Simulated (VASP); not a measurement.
# Si (a cell with a defect) in VASP: further runs

Si (a cell with a defect) is run at these levels: PBE; tasks: single point, relaxation of the atoms.

Program: VASP 6.6.1. These are calculated values, not measurements. Logs are shortened: lines on timing, memory, paths and dates and some standing lists are left out, and cuts for length are marked.

**1. The cell of the first run**

The cell holds a defect, 17 atoms: a = 7.679 Å, b = 7.679 Å, c = 7.679 Å, α = 60.00°, β = 60.00°, γ = 60.00°.

**2. Single point, PBE**

INCAR reads:

```
PREC     = Accurate       # precision mode
ENCUT    = 520            # plane-wave cutoff, eV
EDIFF    = 1E-6           # SCF threshold, eV
ISMEAR   = 0              # smearing method
SIGMA    = 0.02           # smearing width, eV
LREAL    = Auto         
LASPH    = T              # aspherical terms in the spheres
NELM     = 80             # most SCF steps
ALGO     = Normal         # electronic algorithm
ISIF     = 2              # what is computed and relaxed
LWAVE    = F              # write WAVECAR
LCHARG   = F              # write CHGCAR
GGA      = PE             # functional
NBANDS   = 48             # bands
```

KPOINTS reads:

```
regular mesh
0
Gamma
  2 2 2
```

POSCAR reads:

```
Si
1.0
    0.0000000000      5.4300000000      5.4300000000
    5.4300000000      0.0000000000      5.4300000000
    5.4300000000      5.4300000000      0.0000000000
Si
17
Direct
   -0.0030749540     -0.0029885820      0.0026270718
    0.1230874770      0.1232685083      0.1304110497
   -0.0000773481      0.0005725599      0.4990333333
    0.1226830571      0.1229692449      0.6224366483
   -0.0030775322      0.5034836096      0.0026031308
    0.1261261510      0.6247537753      0.1243950276
   -0.0032639042      0.5033204420      0.4966933702
    0.1226664825      0.6320176796      0.6224081031
    0.5032425414     -0.0030020258      0.0027791897
    0.6246476059      0.1260969613      0.1245023020
    0.5029418969     -0.0030474217      0.4968194291
    0.6313378453      0.1230465009      0.6226144567
    0.4999901473      0.4999717311      0.0000671271
    0.6246401473      0.6247742173      0.1244874770
    0.5029319521      0.5033465009      0.4968035912
    0.6244613260      0.6246793738      0.6262173112
    0.2499182320      0.2505585635      0.7490662983
```

Potentials or basis: VASP PAW PBE potentials, release 64 (Si).

On the command line:

```
> cat potpaw_PBE.64/Si/POTCAR > POTCAR
> mpirun -np 1 vasp_std > vasp.out
```

OUTCAR:

```text
PREC = Accurate
   ENCUT = 520
   EDIFF = 1E-6
   ISMEAR = 0
   LREAL = Auto
   LASPH = T
   NELM = 80
   ISIF = 2
   GGA = PE

 ion  position               nearest neighbor table
   1  0.997  0.997  0.003-   6 2.33  10 2.33   4 2.38   2 2.38  17 2.75
   2  0.123  0.123  0.130-   3 2.31   9 2.38   1 2.38   5 2.38  17 2.39
   3  1.000  0.001  0.499-   8 2.31   4 2.31  12 2.31   2 2.31
   4  0.123  0.123  0.622-   3 2.31   1 2.38  11 2.38   7 2.38  17 2.39
   5  0.997  0.503  0.003-   6 2.33  14 2.33   8 2.38   2 2.38  17 2.75
   6  0.126  0.625  0.124-   1 2.33   5 2.33   7 2.33  13 2.34
   7  0.997  0.503  0.497-  16 2.33   6 2.33   8 2.38   4 2.38  17 2.75
   8  0.123  0.632  0.622-   3 2.31   5 2.38  15 2.38   7 2.38  17 2.39
   9  0.503  0.997  0.003-  14 2.33  10 2.33   2 2.38  12 2.38  17 2.75
  10  0.625  0.126  0.125-   9 2.33   1 2.33  11 2.33  13 2.34
  11  0.503  0.997  0.497-  16 2.33  10 2.33   4 2.38  12 2.38  17 2.75
  12  0.631  0.123  0.623-   3 2.31   9 2.38  11 2.38  15 2.38  17 2.39
  13  0.500  0.500  0.000-  16 2.34   6 2.34  14 2.34  10 2.34
  14  0.625  0.625  0.124-   9 2.33   5 2.33  15 2.33  13 2.34
  15  0.503  0.503  0.497-  16 2.33  14 2.33   8 2.38  12 2.38  17 2.75
  16  0.624  0.625  0.626-  11 2.33  15 2.33   7 2.33  13 2.34
  17  0.250  0.251  0.749-   2 2.39  12 2.39   4 2.39   8 2.39   7 2.75  15 2.75  11 2.75   5 2.75
                             1 2.75   9 2.75

  LATTYP: Found a face centered cubic cell.
 ALAT       =    10.8600000000

  Lattice vectors:

 A1 = (   0.0000000000,   5.4300000000,   5.4300000000)
 A2 = (   5.4300000000,   0.0000000000,   5.4300000000)
 A3 = (   5.4300000000,   5.4300000000,   0.0000000000)

Analysis of symmetry for initial positions (statically):
=====================================================================
 Subroutine PRICEL returns:
 Original cell was already a primitive cell.

 Routine SETGRP: Setting up the symmetry group for a
 face centered cubic supercell.

 Subroutine GETGRP returns: Found  1 space group operations
 (whereof  1 operations were pure point group operations)
 out of a pool of 48 trial point group operations.

The static configuration has the point symmetry C_1 .

Analysis of symmetry for dynamics (positions and initial velocities):
=====================================================================
 Subroutine PRICEL returns:
 Original cell was already a primitive cell.

 Routine SETGRP: Setting up the symmetry group for a
 face centered cubic supercell.

 Subroutine GETGRP returns: Found  1 space group operations
 (whereof  1 operations were pure point group operations)
 out of a pool of 48 trial point group operations.

The dynamic configuration has the point symmetry C_1 .

 Subroutine INISYM returns: Found  1 space group operations
 (whereof  1 operations are pure point group operations),
 and found     1 'primitive' translations

----------------------------------------------------------------------------------------

                                     Primitive cell

  volume of cell :     320.2060

  direct lattice vectors                    reciprocal lattice vectors
     0.000000000  5.430000000  5.430000000    -0.092081031  0.092081031  0.092081031
     5.430000000  0.000000000  5.430000000     0.092081031 -0.092081031  0.092081031
     5.430000000  5.430000000  0.000000000     0.092081031  0.092081031 -0.092081031

  length of vectors
     7.679179644  7.679179644  7.679179644     0.159489025  0.159489025  0.159489025

  position of ions in fractional coordinates (direct lattice)
     0.996925046  0.997011418  0.002627072
     0.123087477  0.123268508  0.130411050
     0.999922652  0.000572560  0.499033333
     0.122683057  0.122969245  0.622436648
     0.996922468  0.503483610  0.002603131
     0.126126151  0.624753775  0.124395028
[... 9 lines left out ...]
     0.624461326  0.624679374  0.626217311
     0.249918232  0.250558564  0.749066298

  ion indices of the primitive-cell ions
   primitive index   ion index
                 1           1
[... 48 lines left out ...]
  Thomas-Fermi vector in A             =   2.107356
   LORBIT       =      0    0 simple, 1 ext, 2 COOP (PROOUT), +10 PAW based schemes
   GGA     = PE    functional components
   LHFCALC =     F    Hartree Fock is set to
   AEXX    =    0.0000 exact exchange contribution
   IVDW    =     0    specifies the selected vdW correction
   LEPSILON=     F    determine dielectric tensor
   LRPA    =     F    only Hartree local field effects (RPA)
 non-spin polarized calculation
 Gauss-broadening in eV      SIGMA  =   0.02
  energy-cutoff  :      520.00
  volume of cell :      320.21
 maximum number of plane-waves:      8646
 NGX is ok and might be reduce to    60

 number of electron      68.0000001 magnetization

 Free energy of the ion-electron system (eV)
  ---------------------------------------------------
  ext. energy  EPLUGINS =         0.00000000
  ---------------------------------------------------
  free energy    TOTEN  =       -87.98999640 eV

  energy without entropy =      -87.98613989  energy(sigma->0) =      -87.98806815

 E-fermi :   6.9197     XC(G=0):  -9.6743

 val. band max:        6.6773217892   @ k =   0.0000   0.0000   0.0000
 cond. band min:       6.9257177248   @ k =   0.5000   0.0000   0.5000
 fundamental gap:      0.2483959355
 Fermi energy:         6.9197297311

 k-point     1 :       0.0000    0.0000    0.0000
  band No.  band energies     occupation
      1      -6.3172      2.00000
      2      -3.7718      2.00000
      3      -3.6283      2.00000
      4      -3.6274      2.00000
      5      -3.6266      2.00000
      6      -2.8068      2.00000
[... 38 lines left out ...]
     45       8.1217      0.00000
     46       9.0617      0.00000

 k-point     2 :       0.5000    0.0000    0.0000
  band No.  band energies     occupation
      1      -5.9149      2.00000
      2      -4.9552      2.00000
      3      -3.5700      2.00000
      4      -3.4265      2.00000
      5      -3.4235      2.00000
      6      -2.9562      2.00000
[... 286 lines left out ...]
 k-point     8 :       0.5000    0.0000    0.5000
  band No.  band energies     occupation
      1      -5.7812      2.00000
      2      -4.7230      2.00000
      3      -3.9922      2.00000
      4      -3.8778      2.00000
      5      -3.8767      2.00000
      6      -3.6263      2.00000
[... 38 lines left out ...]
     45      10.1226      0.00000
     46      10.1267      0.00000
 [bands above 46 left out]

------------------------ aborting loop because EDIFF is reached ----------------------------------------

  FORCE on cell =-STRESS in cart. coord.  units (eV):
  Direction    XX          YY          ZZ          XY          YZ          ZX
  --------------------------------------------------------------------------------------
  -------------------------------------------------------------------------------------
  Total       10.6713531     10.6663364     10.6709219      0.0020364     -0.0006110     -0.0053603
  in kB       53.3949999     53.3698983     53.3928424      0.0101894     -0.0030573     -0.0268208
  external PRESSURE =      53.3859135 kB  Pullay stress =       0.0000000 kB

 VOLUME and BASIS-vectors are now :
 -----------------------------------------------------------------------------
  energy-cutoff  :      520.00
  volume of cell :      320.21
      direct lattice vectors                 reciprocal lattice vectors
     0.000000000  5.430000000  5.430000000    -0.092081031  0.092081031  0.092081031
     5.430000000  0.000000000  5.430000000     0.092081031 -0.092081031  0.092081031
     5.430000000  5.430000000  0.000000000     0.092081031  0.092081031 -0.092081031

 POSITION                                       TOTAL-FORCE (eV/Angst)
 -----------------------------------------------------------------------------------
      5.42804      5.42757     10.82707         0.002299      0.000477      0.018605
      1.37748      1.37650      1.33771         0.006268      0.005331     -0.005862
      2.71286      8.13933      5.43269        -0.000164     -0.001826      0.000399
      4.04755      4.04600      1.33389         0.004300      0.001554      0.004528
      2.74805      5.42742      8.14721        -0.017894      0.001054     -0.002602
      4.06788      1.36033      4.07728        -0.011056      0.013956      0.010604
[... 9 lines left out ...]
      6.79237      6.79118      6.78283         0.010254      0.011156     -0.010478
      5.42796      5.42449      2.71759        -0.001013     -0.001659      0.000771
 -----------------------------------------------------------------------------------
    total drift:                               -0.000903     -0.001530     -0.000658

  FREE ENERGIE OF THE ION-ELECTRON SYSTEM (eV)
  ---------------------------------------------------
  free  energy   TOTEN  =       -87.9899963999 eV

  energy  without entropy=      -87.9861398933  energy(sigma->0) =      -87.98806815
```

Wall time 3.9 min (1 thread of Intel Xeon Platinum 8175M at 2.50GHz (Skylake/Cascade Lake), shared host); peak memory 0.47 GiB.

What came out:

* Free energy: -87.9900 eV
* Pressure: 5.3 GPa
* Largest force: 0.024 eV/Å
* Band gap on the k mesh: zero (bands 34 and 35 overlap by 0.25 eV)

Forces in eV/Å, atoms in the order of the input:
```
Si   0.002  0.000  0.019
Si   0.006  0.005 -0.006
Si   0.000 -0.002  0.000
Si   0.004  0.002  0.005
Si  -0.018  0.001 -0.003
Si  -0.011  0.014  0.011
Si  -0.001  0.016  0.001
Si  -0.005  0.002 -0.005
Si   0.001 -0.024  0.000
Si   0.015 -0.010  0.013
Si   0.014 -0.001  0.003
Si   0.000 -0.002  0.001
Si   0.000 -0.001  0.001
Si  -0.013 -0.009 -0.015
Si  -0.003 -0.001 -0.014
Si   0.010  0.011 -0.010
Si  -0.001 -0.002  0.001
```

Caveat: the k points lie up to 0.50 Å⁻¹ apart.

**3. Single point, PBE**

INCAR reads:

```
  PREC = Accurate
  ENCUT = 520
  EDIFF = 1E-7
  ISMEAR = 0
  SIGMA = 0.02
  LREAL = Auto
  LASPH = T
  NELM = 80
  ALGO = Normal
  ISIF = 2
  LWAVE = F
  LCHARG = F
  GGA = PE
  NBANDS = 48
```

KPOINTS is that of step 2.

POSCAR reads:

```
Si
1.0
    0.0000000000      5.4300000000      5.4300000000
    5.4300000000      0.0000000000      5.4300000000
    5.4300000000      5.4300000000      0.0000000000
Si
17
Direct
    0.0013704420     -0.0000065378     -0.0003409761
    0.1255199816      0.1247015654      0.1244256906
    0.0009782689      0.0001154696      0.4981519337
    0.1222553407      0.1221569982      0.6273700737
    0.0010274401      0.4984007366     -0.0001998158
    0.1221190608      0.6276453959      0.1219919890
   -0.0070596685      0.5023246777      0.5020920810
    0.1223928177      0.6277414365      0.6274942910
    0.4991221915      0.0000409761     -0.0003264273
    0.6288410681      0.1212488029      0.1212252302
    0.5025260589     -0.0060569982      0.5011566298
    0.6283978821      0.1220684162      0.6273916206
    0.5023397790      0.5011968692     -0.0056804788
    0.6284574586      0.6277016575      0.1218705341
    0.5026947514      0.5022288214      0.5019549724
    0.6243526703      0.6253627993      0.6257524862
    0.3745558011      0.3752351750      0.3755662983
```

Potentials or basis: VASP PAW PBE potentials, release 64 (Si).

On the command line:

```
> cat potpaw_PBE.64/Si/POTCAR > POTCAR
> mpirun -np 1 vasp_std > vasp.out
```

It took 4 min on 1 thread of Intel Xeon Platinum 8175M at 2.50GHz (Skylake/Cascade Lake), shared host; peak memory 0.46 GiB.

Results (log left out):

```yaml
Free_energy: -87.9900 eV
Pressure: 5.3 GPa
Largest_force: 0.018 eV/Å
Band_gap_on_the_k_mesh: zero (bands 34 and 35 overlap by 0.25 eV)
```

Forces on the atoms (eV/Å):
```
Si   0.015 -0.004 -0.010
Si   0.007  0.001 -0.002
Si   0.007 -0.009  0.005
Si  -0.014 -0.001  0.002
Si   0.011  0.006 -0.011
Si  -0.014  0.004  0.004
Si  -0.005  0.010  0.007
Si   0.000 -0.001  0.004
Si   0.012  0.008  0.003
Si   0.014  0.000  0.004
Si   0.001  0.008 -0.010
Si  -0.014 -0.003  0.004
Si  -0.003 -0.013  0.011
Si  -0.014  0.000 -0.006
Si   0.000 -0.005 -0.007
Si  -0.005 -0.001  0.002
Si   0.001 -0.001  0.000
```

Levels at points of the mesh, in eV from the Fermi level:
```tsv
k point	band 30	band 31	band 32	band 33	band 34	band 35	band 36	band 37	band 38	band 39
(0.00, 0.00, 0.00)	-1.76	-0.83	-0.83	-0.83	-0.26	-0.25	-0.24	0.07	0.08	0.40
(0.50, 0.00, 0.00)	-1.59	-1.58	-1.44	-1.44	-0.35	0.52	0.53	0.88	0.89	1.28
(0.00, 0.50, 0.00)	-1.59	-1.58	-1.44	-1.44	-0.35	0.52	0.53	0.89	0.89	1.28
(0.00, 0.00, 0.50)	-1.59	-1.58	-1.44	-1.44	-0.35	0.52	0.53	0.89	0.89	1.28
(0.50, 0.50, 0.50)	-1.59	-1.57	-1.44	-1.44	-0.35	0.52	0.54	0.88	0.89	1.28
(0.50, 0.50, 0.00)	-2.03	-2.03	-1.90	-1.00	0.01	0.71	1.01	1.02	1.14	1.89
(0.00, 0.50, 0.50)	-2.03	-2.03	-1.90	-1.00	0.01	0.71	1.01	1.02	1.14	1.89
(0.50, 0.00, 0.50)	-2.03	-2.03	-1.90	-1.00	0.01	0.71	1.01	1.02	1.14	1.89
```

Caveat: the k points lie up to 0.50 Å⁻¹ apart.

**4. Relaxation of the atoms, PBE**

INCAR reads:

```
ALGO     = Normal         # electronic algorithm
EDIFF    = 1E-6           # SCF threshold, eV
EDIFFG   = -0.03          # ionic threshold
ENCUT    = 520            # plane-wave cutoff, eV
GGA      = PE             # functional
IBRION   = 2              # ionic algorithm
ISIF     = 2              # what is computed and relaxed
ISMEAR   = 0              # smearing method
LASPH    = T              # aspherical terms in the spheres
LCHARG   = F              # write CHGCAR
LREAL    = Auto         
LWAVE    = F              # write WAVECAR
NELM     = 80             # most SCF steps
NSW      = 80             # ionic steps
PREC     = Accurate       # precision mode
SIGMA    = 0.02           # smearing width, eV
```

KPOINTS reads:

```
k-points
0
Gamma
  2 2 2
```

POSCAR reads:

```
Si
1.0
    0.0000000000      5.4300000000      5.4300000000
    5.4300000000      0.0000000000      5.4300000000
    5.4300000000      5.4300000000      0.0000000000
Si
17
Direct
    0.0000000000      0.0000000000      0.0000000000
    0.1250000000      0.1250000000      0.1250000000
    0.0000000000      0.0000000000      0.5000000000
    0.1250000000      0.1250000000      0.6250000000
    0.0000000000      0.5000000000      0.0000000000
    0.1250000000      0.6250000000      0.1250000000
    0.0000000000      0.5000000000      0.5000000000
    0.1250000000      0.6250000000      0.6250000000
    0.5000000000      0.0000000000      0.0000000000
    0.6250000000      0.1250000000      0.1250000000
    0.5000000000      0.0000000000      0.5000000000
    0.6250000000      0.1250000000      0.6250000000
    0.5000000000      0.5000000000      0.0000000000
    0.6250000000      0.6250000000      0.1250000000
    0.5000000000      0.5000000000      0.5000000000
    0.6250000000      0.6250000000      0.6250000000
    0.2491810000      0.2538216000      0.7439649000
```

On the command line:

```
> cat potpaw_PBE.64/Si/POTCAR > POTCAR
> mpirun -np 1 vasp_std > vasp.out
```

Wall time 10 min (1 thread of Intel Xeon 8481C, shared host); peak memory 0.54 GiB.

It converged, with:

```
Free energy                  : -87.9899 eV
Energy gained by relaxing    : 7.5 meV/atom
Ionic steps                  : 6
Pressure after relaxing      : 5.3 GPa
Largest force after relaxing : 0.025 eV/Å
Band gap on the k mesh       : zero (bands 34 and 35 overlap by 0.25 eV)
```

Forces in eV/Å, atoms in the order of the input:
```
Si  -0.008 -0.006  0.003
Si   0.004 -0.002 -0.004
Si   0.002  0.008 -0.003
Si  -0.002 -0.007  0.005
Si  -0.003 -0.007  0.009
Si   0.003  0.004 -0.003
Si   0.002  0.004  0.000
Si  -0.004 -0.007  0.003
Si  -0.005  0.001  0.005
Si   0.004  0.001  0.000
Si   0.004 -0.002 -0.005
Si  -0.005 -0.006  0.006
Si   0.000  0.001  0.000
Si   0.000  0.001 -0.004
Si   0.005 -0.002 -0.003
Si  -0.003 -0.001  0.003
Si   0.007  0.021 -0.010
```

Step by step:
| step | energy change (eV) | largest force (eV/Å) | pressure (GPa) |
| --- | --- | --- | --- |
| 1 | 0.0000 | 1.0182 | 5.83 |
| 2 | -0.1232 | 0.1193 | 5.35 |
| 3 | -0.1237 | 0.1219 | 5.33 |
| 4 | -0.1261 | 0.0628 | 5.33 |
| 5 | -0.1262 | 0.0766 | 5.34 |
| 6 | -0.1267 | 0.0247 | 5.34 |

Final structure:
```xyz
17
Lattice="0.0000 5.4300 5.4300 5.4300 0.0000 5.4300 5.4300 5.4300 0.0000" Properties=species:S:1:pos:R:3 pbc="T T T"
Si    5.4295    5.4293   10.8278
Si    1.3755    1.3758    1.3395
Si    2.7121    8.1359    5.4340
Si    4.0468    4.0472    1.3313
Si    2.7473    5.4293    8.1455
Si    4.0673    1.3615    4.0777
Si    5.4300    8.1114    8.1451
Si    6.8143    4.0465    4.0988
Si    5.4297    2.7465    8.1453
Si    1.3614    4.0675    4.0771
Si    8.1120    5.4295    8.1449
Si    4.0502    6.8105    4.0948
Si    2.7152    2.7154    5.4298
Si    4.0679    4.0674    6.7836
Si    5.4301    5.4295    5.4631
Si    6.7929    6.7924    6.7822
Si    5.4257    5.4172    2.7208
```

Levels at points of the mesh, in eV from the Fermi level:
| k point | band 31 | band 32 | band 33 | band 34 | band 35 | band 36 | band 37 | band 38 |
| --- | --- | --- | --- | --- | --- | --- | --- | --- |
| (0.00, 0.00, 0.00) | -0.83 | -0.83 | -0.83 | -0.25 | -0.25 | -0.24 | 0.08 | 0.08 |
| (0.50, 0.00, 0.00) | -1.58 | -1.44 | -1.44 | -0.35 | 0.52 | 0.54 | 0.89 | 0.89 |
| (0.00, 0.50, 0.00) | -1.58 | -1.44 | -1.44 | -0.35 | 0.52 | 0.54 | 0.89 | 0.89 |
| (0.00, 0.00, 0.50) | -1.58 | -1.44 | -1.44 | -0.35 | 0.52 | 0.53 | 0.89 | 0.89 |
| (0.50, 0.50, 0.50) | -1.58 | -1.44 | -1.44 | -0.35 | 0.52 | 0.54 | 0.89 | 0.89 |
| (0.50, 0.50, 0.00) | -2.03 | -1.90 | -1.00 | 0.01 | 0.71 | 1.01 | 1.02 | 1.14 |
| (0.00, 0.50, 0.50) | -2.03 | -1.90 | -1.00 | 0.01 | 0.71 | 1.02 | 1.02 | 1.14 |
| (0.50, 0.00, 0.50) | -2.03 | -1.90 | -1.00 | 0.01 | 0.71 | 1.01 | 1.02 | 1.14 |

Caveat: the k points lie up to 0.50 Å⁻¹ apart.

**5. Overview**

| task | cell | gap on the mesh (eV) | pressure (GPa) | largest force (eV/Å) |
| --- | --- | --- | --- | --- |
| single point | as given, atomic positions A | none | 5.3 | 0.02 |
| single point | as given, atomic positions B | none | 5.3 | 0.02 |
| relaxation of the atoms | atoms relaxed, atomic positions C | none | 5.3 | 0.02 |

Alike in all rows: level PBE; potentials or basis VASP PAW PBE potentials, release 64 (Si); no spin polarisation; k mesh 2 × 2 × 2; cutoff (eV) 520; smearing gaussian 0.02 eV.

Caveats: all runs use coarse meshes.

Absolute energies hang on the potentials; compare differences alone.

The gap in the log of VASP goes by the Fermi energy; the results here count the filled bands.